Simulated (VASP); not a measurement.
# ZrN (Fm-3m) in VASP: a series of runs

ZrN is run at these levels: PBEsol; tasks: vibrations by perturbation theory, elastic constants.

Everything below comes from runs of VASP 6.6.1. Logs are shortened: lines on timing, memory, paths and dates and some standing lists are left out, and cuts for length are marked.

## (1) The cell of the first run

Symmetry: Fm-3m, No. 225, cubic system. The conventional cell has a = 4.531 Å, b = 4.531 Å, c = 4.531 Å, α = 90.00°, β = 90.00°, γ = 90.00°. Within 3.0 Å of Zr (site symmetry m-3m) lie 6 N at 2.27 Å. N (site symmetry m-3m) has 6 Zr at 2.27 Å within 3.0 Å.

## (2) Vibrations by perturbation theory, PBEsol

Contents of INCAR:

```
  PREC = Accurate
  ENCUT = 600
  EDIFF = 1E-8
  ISMEAR = -1
  SIGMA = 0.15
  LREAL = F
  LASPH = T
  NELM = 120
  ALGO = Normal
  ISIF = 2
  LWAVE = F
  LCHARG = F
  GGA = PS
  NBANDS = 16
  IBRION = 8
  NSW = 1
  GGA_COMPAT = F
```

Contents of KPOINTS:

```
regular mesh
0
Gamma
  16 16 16
```

Contents of POSCAR:

```
ZrN
1.0
    0.0000000000      2.2656091895      2.2656091895
    2.2656091895      0.0000000000      2.2656091895
    2.2656091895      2.2656091895      0.0000000000
Zr N
1 1
Direct
    0.0000000000      0.0000000000      0.0000000000
    0.5000000000      0.5000000000      0.5000000000
```

Potentials or basis: VASP PAW PBE potentials, release 64 (Zr_sv, N).

Command:

```sh
$ cat potpaw_PBE.64/Zr_sv/POTCAR potpaw_PBE.64/N/POTCAR > POTCAR
$ mpirun -np 1 vasp_std > vasp.out
```

OUTCAR:

```text
PREC = Accurate
   ENCUT = 600
   EDIFF = 1E-8
   ISMEAR = -1
   LREAL = F
   LASPH = T
   NELM = 120
   ISIF = 2
   GGA = PS
   IBRION = 8
   NSW = 1

 ion  position               nearest neighbor table
   1  0.000  0.000  0.000-   2 2.27   2 2.27   2 2.27   2 2.27   2 2.27   2 2.27
   2  0.500  0.500  0.500-   1 2.27   1 2.27   1 2.27   1 2.27   1 2.27   1 2.27

  LATTYP: Found a face centered cubic cell.
 ALAT       =     4.5312183790

  Lattice vectors:

 A1 = (   0.0000000000,   2.2656091895,   2.2656091895)
 A2 = (   2.2656091895,   0.0000000000,   2.2656091895)
 A3 = (   2.2656091895,   2.2656091895,   0.0000000000)

Analysis of symmetry for initial positions (statically):
=====================================================================
 Subroutine PRICEL returns:
 Original cell was already a primitive cell.

 Routine SETGRP: Setting up the symmetry group for a
 face centered cubic supercell.

 Subroutine GETGRP returns: Found 48 space group operations
 (whereof 48 operations were pure point group operations)
 out of a pool of 48 trial point group operations.

The static configuration has the point symmetry O_h .

Analysis of symmetry for dynamics (positions and initial velocities):
=====================================================================
 Subroutine PRICEL returns:
 Original cell was already a primitive cell.

 Routine SETGRP: Setting up the symmetry group for a
 face centered cubic supercell.

 Subroutine GETGRP returns: Found 48 space group operations
 (whereof 48 operations were pure point group operations)
 out of a pool of 48 trial point group operations.

The dynamic configuration has the point symmetry O_h .

 Subroutine INISYM returns: Found 48 space group operations
 (whereof 48 operations are pure point group operations),
 and found     1 'primitive' translations

----------------------------------------------------------------------------------------

                                     Primitive cell

  volume of cell :      23.2587

  direct lattice vectors                    reciprocal lattice vectors
     0.000000000  2.265609190  2.265609190    -0.220691195  0.220691195  0.220691195
     2.265609190  0.000000000  2.265609190     0.220691195 -0.220691195  0.220691195
     2.265609190  2.265609190  0.000000000     0.220691195  0.220691195 -0.220691195

  length of vectors
     3.204055243  3.204055243  3.204055243     0.382248363  0.382248363  0.382248363

  position of ions in fractional coordinates (direct lattice)
     0.000000000  0.000000000  0.000000000
     0.500000000  0.500000000  0.500000000

  ion indices of the primitive-cell ions
   primitive index   ion index
                 1           1
                 2           2

----------------------------------------------------------------------------------------

 KPOINTS: regular mesh

Automatic generation of k-mesh.
 Grid dimensions read from file:
 generate k-points for:   16   16   16

 Generating k-lattice:

  Cartesian coordinates                     Fractional coordinates (reciprocal lattice)
    -0.013793200  0.013793200  0.013793200     0.062500000  0.000000000  0.000000000
     0.013793200 -0.013793200  0.013793200     0.000000000  0.062500000  0.000000000
     0.013793200  0.013793200 -0.013793200     0.000000000  0.000000000  0.062500000

  Length of vectors
     0.023890523  0.023890523  0.023890523

  Shift w.r.t. Gamma in fractional coordinates (k-lattice)
     0.000000000  0.000000000  0.000000000

 Subroutine IBZKPT returns following result:
 ===========================================
[... 73 lines left out ...]
   GGA     = PS    functional components
   LHFCALC =     F    Hartree Fock is set to
   AEXX    =    0.0000 exact exchange contribution
   IVDW    =     0    specifies the selected vdW correction
   LEPSILON=     F    determine dielectric tensor
   LRPA    =     F    only Hartree local field effects (RPA)
 non-spin polarized calculation
  energy-cutoff  :      600.00
  volume of cell :       23.26
 maximum number of plane-waves:       791
 NGX is ok and might be reduce to    28
   NGX = 13   NGY = 13   NGZ = 13

--------------------------------------- Ionic step        1  -------------------------------------------

 number of electron      17.0000001 magnetization

 Free energy of the ion-electron system (eV)
  ---------------------------------------------------
  ext. energy  EPLUGINS =         0.00000000
  ---------------------------------------------------
  free energy    TOTEN  =       -21.57285365 eV

  energy without entropy =      -21.52699550  energy(sigma->0) =      -21.54992457

 E-fermi :  12.2754     XC(G=0): -12.8654

 val. band max:       12.2725614277   @ k =  -0.1250   0.0625   0.0000
 cond. band min:      12.2820303134   @ k =  -0.4375   0.3125   0.1250
 fundamental gap:      0.0094688857
 Fermi energy:        12.2753947999

 k-point     1 :       0.0000    0.0000    0.0000
  band No.  band energies     occupation
      1     -37.0728      2.00000
      2     -14.6836      2.00000
      3     -14.6836      2.00000
      4     -14.6836      2.00000
      5      -4.0745      2.00000
      6       9.5987      2.00000
[... 433 lines left out ...]
      3     -14.7158      2.00000
      4     -14.6846      2.00000
      5      -3.8453      2.00000
      6       8.6745      2.00000
[... 8 lines left out ...]
     15      22.1684      0.00000
     16      33.0972      0.00000

 [... further k-points ...]

------------------------ aborting loop because EDIFF is reached ----------------------------------------

  FORCE on cell =-STRESS in cart. coord.  units (eV):
  Direction    XX          YY          ZZ          XY          YZ          ZX
  --------------------------------------------------------------------------------------
  -------------------------------------------------------------------------------------
  Total        0.6240368      0.6240368      0.6240368      0.0000000     -0.0000000      0.0000000
  in kB       42.9868704     42.9868704     42.9868704      0.0000000     -0.0000000      0.0000000
  external PRESSURE =      42.9868704 kB  Pullay stress =       0.0000000 kB

 VOLUME and BASIS-vectors are now :
 -----------------------------------------------------------------------------
  energy-cutoff  :      600.00
  volume of cell :       23.26
      direct lattice vectors                 reciprocal lattice vectors
     0.000000000  2.265609190  2.265609190    -0.220691195  0.220691195  0.220691195
     2.265609190  0.000000000  2.265609190     0.220691195 -0.220691195  0.220691195
     2.265609190  2.265609190  0.000000000     0.220691195  0.220691195 -0.220691195

 POSITION                                       TOTAL-FORCE (eV/Angst)
 -----------------------------------------------------------------------------------
      0.00000      0.00000      0.00000        -0.000000     -0.000000     -0.000000
      2.26561      2.26561      2.26561         0.000000      0.000000      0.000000
 -----------------------------------------------------------------------------------
    total drift:                                0.000000      0.000000      0.000000

  FREE ENERGIE OF THE ION-ELECTRON SYSTEM (eV)
  ---------------------------------------------------
  free  energy   TOTEN  =       -21.5728536518 eV

  energy  without entropy=      -21.5269954966  energy(sigma->0) =      -21.54992457

[... ionic steps 2 to 3 ...]

--------------------------------------- Ionic step        4  -------------------------------------------

------------------------ aborting loop because EDIFF is reached ----------------------------------------

[... ionic steps 5 to 6 ...]

--------------------------------------- Ionic step        7  -------------------------------------------

 Free energy of the ion-electron system (eV)
  ---------------------------------------------------
  ---------------------------------------------------
  free energy    TOTEN  =        -0.23187233 eV

  energy without entropy =       -0.23187233

------------------------ aborting loop because EDIFF is reached ----------------------------------------

 INTERNAL STRAIN TENSOR  FOR ION    2  DIRECTION 1   (eV/Angst):
 -----------------------------------------------------------------------------
     0.00359 -0.00000  0.00000
     0.00000 -0.00465 -0.00000
    -0.00000 -0.00000 -0.00465

 INTERNAL STRAIN TENSOR FOR ION    2 for displacements in x,y,z  (eV/Angst):
          X           Y           Z          XY          YZ          ZX
  --------------------------------------------------------------------------------
  x     0.00000     0.00000     0.00000     0.00000     0.00000     0.00000
  y     0.00000     0.00000     0.00000     0.00000     0.00000     0.00000
  z     0.00000     0.00000     0.00000     0.00000     0.00000     0.00000

 SECOND DERIVATIVES (NOT SYMMETRIZED)
 ------------------------------------
               1X          1Y          1Z          2X          2Y          2Z
  1X   -11.953428    0.000000    0.000000   11.953428    0.000000    0.000000
  1Y     0.000000  -11.953428    0.000000    0.000000   11.953428    0.000000
  1Z     0.000000    0.000000  -11.953428    0.000000    0.000000   11.953428
  2X    11.957354    0.000000    0.000000  -11.957354    0.000000    0.000000
  2Y     0.000000   11.957354    0.000000    0.000000  -11.957354    0.000000
  2Z     0.000000    0.000000   11.957354    0.000000    0.000000  -11.957354

 Eigenvectors and eigenvalues of the dynamical matrix
 ----------------------------------------------------

   1 f  =   15.516157 THz    97.490890 2PiTHz  517.563288 cm-1    64.169640 meV
             X         Y         Z           dx          dy          dz
      0.000000  0.000000  0.000000     0.001911   -0.069288    0.358072
      2.265609  2.265609  2.265609    -0.004880    0.176891   -0.914148
[... 21 lines left out ...]
   6 f/i=    0.000865 THz     0.005435 2PiTHz    0.028855 cm-1     0.003578 meV
             X         Y         Z           dx          dy          dz
      0.000000  0.000000  0.000000     0.022526    0.918050   -0.153807
      2.265609  2.265609  2.265609     0.008823    0.359600   -0.060246

--------------------------------------------------------------------------------------------------------

 ELASTIC MODULI CONTR FROM IONIC RELAXATION (kBar)
 Direction    XX          YY          ZZ          XY          YZ          ZX
 --------------------------------------------------------------------------------
 XX           0.0000      0.0000      0.0000      0.0000      0.0000      0.0000
 YY           0.0000      0.0000      0.0000      0.0000      0.0000      0.0000
 ZZ           0.0000      0.0000      0.0000      0.0000      0.0000      0.0000
 XY           0.0000      0.0000      0.0000      0.0000      0.0000      0.0000
 YZ           0.0000      0.0000      0.0000      0.0000      0.0000      0.0000
 ZX           0.0000      0.0000      0.0000      0.0000      0.0000      0.0000
 --------------------------------------------------------------------------------
```

Wall time 31 min (1 thread of AMD EPYC 7R13, shared host); peak memory 0.42 GiB.

What came out:

```
Highest phonon frequency at Γ : 518 cm⁻¹
```

Phonon frequencies in cm⁻¹ (negative: imaginary):
| q point | frequencies |
| --- | --- |
| (0.000, 0.000, 0.000) | 0 0 0 518 518 518 |

Caveat: the cell stands under pressure or tension, which shifts response properties; the PAW data sets were made with another functional, which shifts forces and pressure a little.

## (3) Elastic constants, PBEsol

This run uses another cell than the first one, of 11.67 Å³/atom.

Contents of INCAR:

```
SYSTEM = ZrN
ALGO = Normal ; EDIFF = 1E-8
ENCUT = 600 ; GGA = PS
GGA_COMPAT = .False. ; IBRION = 6
ISIF = 3 ; ISMEAR = -1
LASPH = .True. ; LCHARG = .True.
LREAL = .False. ; LWAVE = .False.
NELM = 120 ; NFREE = 2
NSW = 1 ; POTIM = 0.015
PREC = Accurate ; SIGMA = 0.15
```

Contents of KPOINTS:

```
k-points
0
Gamma
  16 16 16
  0 0 0
```

Contents of POSCAR:

```
ZrN
1.0
    0.0000000000      2.2682763633      2.2682763633
    2.2682763633      0.0000000000      2.2682763633
    2.2682763633      2.2682763633      0.0000000000
Zr N
1 1
Direct
    0.0000000000      0.0000000000      0.0000000000
    0.5000000000      0.5000000000      0.5000000000
```

Potentials or basis: VASP PAW PBE potentials, release 64 (Zr_sv, N).

Command:

```sh
$ cat potpaw_PBE.64/Zr_sv/POTCAR potpaw_PBE.64/N/POTCAR > POTCAR
$ mpirun -np 1 vasp_std > vasp.out
```

Run time: 19 min. Hardware: 1 thread of Intel Xeon 6975P-C (Granite Rapids), shared host; peak memory 0.76 GiB.

Results (log left out):

```yaml
Elastic_constants_C11_C12_C44: 618, 115, 128 GPa
Voigt_bulk_modulus: 283 GPa
Highest_phonon_frequency_at_Γ: 511 cm⁻¹
```

Phonon frequencies in cm⁻¹ (negative: imaginary):
```csv
q point,frequencies
"(0.000, 0.000, 0.000)",0 0 0 511 511 511
```

Elastic tensor in Voigt notation (GPa, in the Cartesian axes of the cell as first typed):
```
618 115 115   0   0   0
115 618 115   0   0   0
115 115 618   0   0   0
  0   0   0 128   0   0
  0   0   0   0 128   0
  0   0   0   0   0 128
```

Clamped-ion elastic tensor (GPa):
```
618 115 115   0   0   0
115 618 115   0   0   0
115 115 618   0   0   0
  0   0   0 128   0   0
  0   0   0   0 128   0
  0   0   0   0   0 128
```

On the elastic constants: the cell is under a pressure of 3.3 GPa, the mean of the first three numbers on OUTCAR's first "in kB" line. That line isn't among those quoted here. With IBRION = 6, VASP's tables follow a convention in which the nine constants of the upper-left block (C11, C12, …, C33) lack the cell's pressure, while stability, moduli and sound speeds follow from the slopes of stress against strain, which include it. So 3.3 GPa was added to those nine, and the others, such as C44, are unchanged. That makes C11 618 GPa in place of 615, and the Voigt bulk modulus 283 GPa in place of 279.

Caveat: the cell is under stress, which shifts elastic constants; the PAW data sets were made with another functional, which shifts forces and pressure a little.
